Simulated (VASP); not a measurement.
Write the native input for VASP 6.6.1 that does the following.

* Task: single point
* Functional: PBE
* Potentials or basis: VASP PAW PBE potentials, release 64 (Mo_sv)
* Cutoff: 400 eV
* k mesh: 10 × 10 × 1
* Occupations: methfessel-paxton, width 0.1 eV
* Spin: no spin polarisation
* Dipole correction: yes
* Further INCAR settings: ALGO = Normal; EDIFF = 1e-06; NBANDS = 36; NELMDL = -8

The structure of Mo lies in POSCAR:

```
Mo
1.0
    3.2891603046      0.0000000000      0.0000000000
    0.0000000000      3.2891603046      0.0000000000
    0.0000000000      0.0000000000     25.7308085485
Mo
4
Direct
    0.0000000000      0.0000000000      0.5825933721
    0.5000000000      0.5000000000      0.6320260249
    1.0000000000      0.0000000000      0.6994776446
    0.5000000000      0.5000000000      0.7466647297
```

These files were run (other wordings do the same):

INCAR

```
SYSTEM = Mo
PREC     = Accurate       ! precision mode
ENCUT    = 400            ! plane-wave cutoff, eV
EDIFF    = 1E-6           ! SCF threshold, eV
ISMEAR   = 1              ! smearing method
SIGMA    = 0.1            ! smearing width, eV
LREAL    = .FALSE.        ! projectors in reciprocal space
LASPH    = .TRUE.         ! aspherical terms in the spheres
NELM     = 120            ! most SCF steps
ALGO     = Normal         ! electronic algorithm
ISIF     = 2              ! what is computed and relaxed
LWAVE    = .FALSE.        ! write WAVECAR
LCHARG   = .TRUE.         ! write CHGCAR
LDIPOL   = .TRUE.       
IDIPOL   = 3            
DIPOL    = 0.5 0.5 0.665
GGA      = PE             ! functional
LELF     = .TRUE.         ! ELF
LVHAR    = .TRUE.       
LVACPOTAV= .TRUE.       
NBANDS   = 36             ! bands
GGA_COMPAT= .FALSE.      
NELMDL   = -8
```

KPOINTS

```
regular mesh
0
G
  10 10 1
  0 0 0
```

Potentials or basis: VASP PAW PBE potentials, release 64 (Mo_sv).

Command:

```sh
$ cat potpaw_PBE.64/Mo_sv/POTCAR > POTCAR
$ mpirun -np 1 vasp_std > vasp.out
```

It gave:

```yaml
Largest_force: 0.691 eV/Å
Band_gap_on_the_k_mesh: zero (bands 28 and 29 overlap by 1.02 eV)
```

It took 4.5 min on 1 thread of Intel Xeon 8481C, with other jobs on the host, peak memory 0.34 GiB.
